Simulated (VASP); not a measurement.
# Na3LaO3 (Pm-3m) in VASP: notebook, part 2 of 2

VASP 6.6.1. The steps go on from the part before.

## (3) Relaxation of cell and atoms, PBE

This run uses another cell than the first one, of 16.39 Å³/atom.

File INCAR:

```
PREC = Accurate
ENCUT = 600
EDIFF = 1E-7
ISMEAR = 0
SIGMA = 0.15
LREAL = False
LASPH = True
NELM = 200
ALGO = Normal
ISIF = 3
LWAVE = False
LCHARG = False
GGA = PE
IBRION = 2
NSW = 36
EDIFFG = -0.08
GGA_COMPAT = False
NELMIN = 4
LMAXMIX = 6
```

File KPOINTS:

```
regular mesh
0
Gamma
  3 3 3
```

File POSCAR:

```
Na3LaO3
1.0
    4.8590923900      0.0000000000      0.0000000000
    0.0000000000      4.8590923900      0.0000000000
    0.0000000000      0.0000000000      4.8590923900
Na La O
3 1 3
Direct
    0.0000000000      0.5000000000      0.5000000000
    0.5000000000      0.0000000000      0.5000000000
    0.5000000000      0.5000000000      0.0000000000
    0.5000000000      0.5000000000      0.5000000000
    0.5000000000      0.0000000000      0.0000000000
    0.0000000000      0.5000000000      0.0000000000
    0.0000000000      0.0000000000      0.5000000000
```

Potentials or basis: VASP PAW PBE potentials, release 64 (Na_pv, La, O).

Command:

```sh
$ cat potpaw_PBE.64/Na_pv/POTCAR potpaw_PBE.64/La/POTCAR potpaw_PBE.64/O/POTCAR > POTCAR
$ mpirun -np 1 vasp_std > vasp.out
```

Wall time 9.1 min (1 thread of Intel Xeon (Emerald Rapids), shared host); peak memory 0.26 GiB.

The run converged. Its results:

* Free energy: -19.6713 eV
* Relaxed volume: 18.90 Å³/atom
* Relaxed cell: a = 5.096 Å, b = 5.096 Å, c = 5.096 Å, α = 90.00°, β = 90.00°, γ = 90.00°
* Space group after relaxing (to 0.1 Å): Pm-3m (No. 221)
* Energy gained by relaxing: 31.7 meV/atom
* Ionic steps: 3
* Pressure after relaxing: -0.4 GPa
* Band gap on the k mesh: zero (bands 25 and 26 overlap by 0.07 eV)

The path:
| step | energy change (eV) | largest force (eV/Å) | pressure (GPa) | volume (Å³) |
| --- | --- | --- | --- | --- |
| 1 | 0.0000 | 0.0000 | 5.18 | 114.73 |
| 2 | -0.1894 | 0.0000 | 1.78 | 123.75 |
| 3 | -0.2220 | 0.0000 | -0.44 | 132.32 |

Final structure:
```
Na La O
1.0
     5.09570    0.00000    0.00000
     0.00000    5.09570    0.00000
     0.00000    0.00000    5.09570
Na La O
3 1 3
Direct
  0.00000 0.50000 0.50000
  0.50000 0.00000 0.50000
  0.50000 0.50000 0.00000
  0.50000 0.50000 0.50000
  0.50000 0.00000 0.00000
  0.00000 0.50000 0.00000
  0.00000 0.00000 0.50000
```

Levels at points of the mesh, in eV from the Fermi level:
```
           k point  band 22  band 23  band 24  band 25  band 26  band 27  band 28  band 29
(0.00, 0.00, 0.00)    -1.33    -0.21    -0.21    -0.21    -0.17    -0.17     0.17     0.17
```

Caveat: the k points lie up to 0.41 Å⁻¹ apart in the final cell; the volume moved by over 15 % at a fixed basis, so the end points are rough; the highest band is partly filled, so the run has too few bands; semilocal functionals underestimate gaps, and a narrow one can read as zero; spin-orbit coupling is left out, which moves the levels of the heavy elements.

## (4) Single point, PBE

File INCAR:

```
PREC = Accurate
ENCUT = 600
EDIFF = 1E-6
ISMEAR = 0
SIGMA = 0.15
LREAL = False
LASPH = True
NELM = 200
ALGO = Normal
ISIF = 2
LWAVE = False
LCHARG = False
GGA = PE
NBANDS = 34
GGA_COMPAT = False
LMAXMIX = 6
```

File KPOINTS:

```
Automatic mesh
0
Gamma
  3 3 3
```

File POSCAR:

```
Na3LaO3
1.0
    4.9127773600      0.0000000000      0.0000000000
    0.0000000000      4.9127773600      0.0000000000
    0.0000000000      0.0000000000      4.9127773600
Na La O
3 1 3
Direct
    0.0000000000      0.5000000000      0.5000000000
    0.5000000000      0.0000000000      0.5000000000
    0.5000000000      0.5000000000      0.0000000000
    0.0000000000      0.0000000000      0.0000000000
    0.5000000000      0.0000000000      0.0000000000
    0.0000000000      0.5000000000      0.0000000000
    0.0000000000      0.0000000000      0.5000000000
```

Potentials or basis: VASP PAW PBE potentials, release 64 (Na_pv, La, O).

Command:

```sh
$ cat potpaw_PBE.64/Na_pv/POTCAR potpaw_PBE.64/La/POTCAR potpaw_PBE.64/O/POTCAR > POTCAR
$ mpirun -np 1 vasp_std > vasp.out
```

OUTCAR:

```text
PREC = Accurate
   ENCUT = 600
   EDIFF = 1E-6
   ISMEAR = 0
   LREAL = False
   LASPH = True
   NELM = 200
   ISIF = 2
   GGA = PE

 ion  position               nearest neighbor table
   1  0.000  0.500  0.500-
   2  0.500  0.000  0.500-
   3  0.500  0.500  0.000-
   4  0.000  0.000  0.000-   5 2.46   6 2.46   7 2.46   7 2.46   6 2.46   5 2.46
   5  0.500  0.000  0.000-   4 2.46   4 2.46
   6  0.000  0.500  0.000-   4 2.46   4 2.46
   7  0.000  0.000  0.500-   4 2.46   4 2.46

[... 333 lines left out ...]
  -------------------------------------------------------------------------------------
  Total       -0.5889512     -0.5889512     -0.5889512      0.0000000      0.0000000     -0.0000000
  in kB       -7.9580865     -7.9580865     -7.9580865      0.0000000      0.0000000     -0.0000000
  external PRESSURE =      -7.9580865 kB  Pullay stress =       0.0000000 kB

 VOLUME and BASIS-vectors are now :
 -----------------------------------------------------------------------------
  energy-cutoff  :      600.00
  volume of cell :      118.57
      direct lattice vectors                 reciprocal lattice vectors
     4.912777360  0.000000000  0.000000000     0.203550848  0.000000000  0.000000000
     0.000000000  4.912777360  0.000000000     0.000000000  0.203550848  0.000000000
     0.000000000  0.000000000  4.912777360     0.000000000  0.000000000  0.203550848

 POSITION                                       TOTAL-FORCE (eV/Angst)
 -----------------------------------------------------------------------------------
      0.00000      2.45639      2.45639         0.000000      0.000000      0.000000
      2.45639      0.00000      2.45639         0.000000      0.000000      0.000000
      2.45639      2.45639      0.00000         0.000000      0.000000      0.000000
      0.00000      0.00000      0.00000         0.000000      0.000000      0.000000
      2.45639      0.00000      0.00000         0.000000      0.000000      0.000000
      0.00000      2.45639      0.00000         0.000000      0.000000      0.000000
      0.00000      0.00000      2.45639         0.000000      0.000000      0.000000
 -----------------------------------------------------------------------------------
    total drift:                               -0.000000      0.000000     -0.000000

  FREE ENERGIE OF THE ION-ELECTRON SYSTEM (eV)
  ---------------------------------------------------
  free  energy   TOTEN  =       -38.0140430870 eV

  energy  without entropy=      -38.0140428209  energy(sigma->0) =      -38.01404295
```

stdout:

```text
POSCAR found type information on POSCAR NaLaO
 POSCAR found :  3 types and       7 ions
 scaLAPACK will be used
 LDA part: xc-table for (Slater+PW92), standard interpolation
 POSCAR, INCAR and KPOINTS ok, starting setup
 FFT: planning ... GRIDC
 FFT: planning ... GRID_SOFT
 FFT: planning ... GRID
 WAVECAR not read
 entering main loop
```

Wall time 31 s (1 thread of Intel Xeon 8481C, shared host); peak memory 0.25 GiB.

What came out:

| Quantity | Value |
| --- | --- |
| Free energy | -38.0140 eV |
| Pressure | -0.8 GPa |
| Band gap on the k mesh | 1.02 eV |

Levels at points of the mesh, in eV from the valence-band top:
| k point | band 22 | band 23 | band 24 | band 25 | band 26 | band 27 | band 28 | band 29 |
| --- | --- | --- | --- | --- | --- | --- | --- | --- |
| (0.00, 0.00, 0.00) | -0.91 | 0.00 | 0.00 | 0.00 | 1.02 | 4.67 | 4.67 | 4.67 |

Caveat: the k points lie up to 0.43 Å⁻¹ apart; spin-orbit coupling is left out, which moves the levels of the heavy elements.

## (5) Relaxation of cell and atoms, PBE

This run uses another cell than the first one, of 17.92 Å³/atom.

File INCAR:

```
PREC = Accurate ; ENCUT = 600
EDIFF = 1E-7 ; ISMEAR = 0
SIGMA = 0.15 ; LREAL = F
LASPH = T ; NELM = 200
ALGO = Normal ; ISIF = 3
LWAVE = F ; LCHARG = F
GGA = PE ; IBRION = 2
NSW = 36 ; EDIFFG = -0.08
GGA_COMPAT = F ; NELMIN = 4
LMAXMIX = 6
```

KPOINTS is that of step 4.

File POSCAR:

```
Na3LaO3
1.0
    5.0059764100      0.0000000000      0.0000000000
    0.0000000000      5.0059764100      0.0000000000
    0.0000000000      0.0000000000      5.0059764100
Na La O
3 1 3
Direct
    0.5000000000      0.0000000000      0.0000000000
    0.0000000000      0.5000000000      0.0000000000
    0.0000000000      0.0000000000      0.5000000000
    0.0000000000      0.0000000000      0.0000000000
    0.0000000000      0.5000000000      0.5000000000
    0.5000000000      0.0000000000      0.5000000000
    0.5000000000      0.5000000000      0.0000000000
```

Command:

```sh
$ cat potpaw_PBE.64/Na_pv/POTCAR potpaw_PBE.64/La/POTCAR potpaw_PBE.64/O/POTCAR > POTCAR
$ mpirun -np 1 vasp_std > vasp.out
```

It took 3.8 min on 1 thread of Intel Xeon 8481C, shared host; peak memory 0.26 GiB.

Results (log left out):

```
Free energy                           : -19.6770 eV
Relaxed volume                        : 18.29 Å³/atom
Relaxed cell                          : a = 5.040 Å, b = 5.040 Å, c = 5.040 Å, α = 90.00°, β = 90.00°, γ = 90.00°
Space group after relaxing (to 0.1 Å) : Pm-3m (No. 221)
Energy gained by relaxing             : 2.0 meV/atom
Ionic steps                           : 2
Pressure after relaxing               : 0.5 GPa
Band gap on the k mesh                : zero (bands 25 and 26 overlap by 0.01 eV)
```

The path:
```
step  energy change (eV)  largest force (eV/Å)  pressure (GPa)  volume (Å³)
   1              0.0000                0.0000            1.26       125.45
   2             -0.0140                0.0000            0.53       128.03
```

Final structure:
```
CELL_PARAMETERS angstrom
5.04006 0.00000 0.00000
0.00000 5.04006 0.00000
0.00000 0.00000 5.04006
ATOMIC_POSITIONS crystal
Na 0.50000 0.00000 0.00000
Na 0.00000 0.50000 0.00000
Na 0.00000 0.00000 0.50000
La 0.00000 0.00000 0.00000
O 0.00000 0.50000 0.50000
O 0.50000 0.00000 0.50000
O 0.50000 0.50000 0.00000
```

Levels at points of the mesh, in eV from the Fermi level:
```tsv
k point	band 21	band 22	band 23	band 24	band 25	band 26	band 27	band 28	band 29	band 30
(0.00, 0.00, 0.00)	-1.37	-1.37	-0.22	-0.22	-0.22	-0.12	-0.12	0.16	0.16	0.16
```

Caveat: the k points lie up to 0.42 Å⁻¹ apart in the final cell; the highest band is partly filled, so the run has too few bands; semilocal functionals underestimate gaps, and a narrow one can read as zero; spin-orbit coupling is left out, which moves the levels of the heavy elements.

## (6) Overview

| task | cell | gap on the mesh (eV) | pressure (GPa) | relaxed volume (Å³/atom) |
| --- | --- | --- | --- | --- |
| relaxation of cell and atoms | relaxed from a = 4.913 Å, 7 atoms, atomic positions A | 1.01 | 0.1 | 16.73 |
| relaxation of cell and atoms | relaxed from a = 4.859 Å, 7 atoms, atomic positions B | none | -0.4 | 18.90 |
| single point | a = 4.913 Å, 7 atoms, atomic positions A | 1.02 | -0.8 | - |
| relaxation of cell and atoms | relaxed from a = 5.006 Å, 7 atoms, atomic positions B | none | 0.5 | - |

Alike in all rows: level PBE; potentials or basis VASP PAW PBE potentials, release 64 (Na_pv, La, O); no spin polarisation; k mesh 3 × 3 × 3; cutoff (eV) 600; smearing gaussian 0.15 eV.

Caveats: all runs use coarse meshes; spin-orbit coupling is left out, which moves the levels of the heavy elements; the highest band is partly filled, so the run has too few bands (at least some runs); semilocal functionals underestimate gaps, and a narrow one can read as zero (at least some runs); the volume moved by over 15 % at a fixed basis, so the end points are rough (at least some runs).

Absolute energies hang on the potentials; compare differences alone.
